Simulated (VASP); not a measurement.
A run of VASP 6.6.1 is set up as follows.

INCAR

```
PREC = Accurate
ENCUT = 450
EDIFF = 1E-7
ISMEAR = 0
SIGMA = 0.01
LREAL = F
LASPH = T
NELM = 120
ALGO = Normal
ISIF = 2
LWAVE = F
LCHARG = F
GGA = CA
IBRION = 2
NSW = 60
EDIFFG = -0.002
GGA_COMPAT = F
NELMIN = 4
```

Contents of KPOINTS:

```
regular mesh
0
Gamma
  8 8 8
```

POSCAR

```
PbSe
1.0
    0.0000000000      2.9901624453      2.9901624453
    2.9901624453      0.0000000000      2.9901624453
    2.9901624453      2.9901624453      0.0000000000
Pb Se
1 1
Direct
    0.0000000000      0.0000000000      0.0000000000
    0.5000000000      0.5000000000      0.5000000000
```

Potentials or basis: VASP PAW LDA potentials, release 64 (Pb_d, Se).

Run with:

```sh
$ cat potpaw_LDA.64/Pb_d/POTCAR potpaw_LDA.64/Se/POTCAR > POTCAR
$ mpirun -np 1 vasp_std > vasp.out
```

Problem. Predict the band gap on the k mesh.

Solution. 0.09 eV.

Final structure:
```
Pb Se
1.0
     0.00000    2.99016    2.99016
     2.99016    0.00000    2.99016
     2.99016    2.99016    0.00000
Pb Se
1 1
Direct
  0.00000 0.00000 0.00000
  0.50000 0.50000 0.50000
```

Caveat: the cell differs from its parent crystal (strained cell); the relaxation stopped at its first step, so nothing moved; spin-orbit coupling is left out, which moves the levels of the heavy elements. A k mesh can miss the band edges.

The LDA relaxation behind this (2 atoms in its input) took 16 s (wall time) on one MPI rank of Intel Xeon (Emerald Rapids). The host was shared with other jobs.
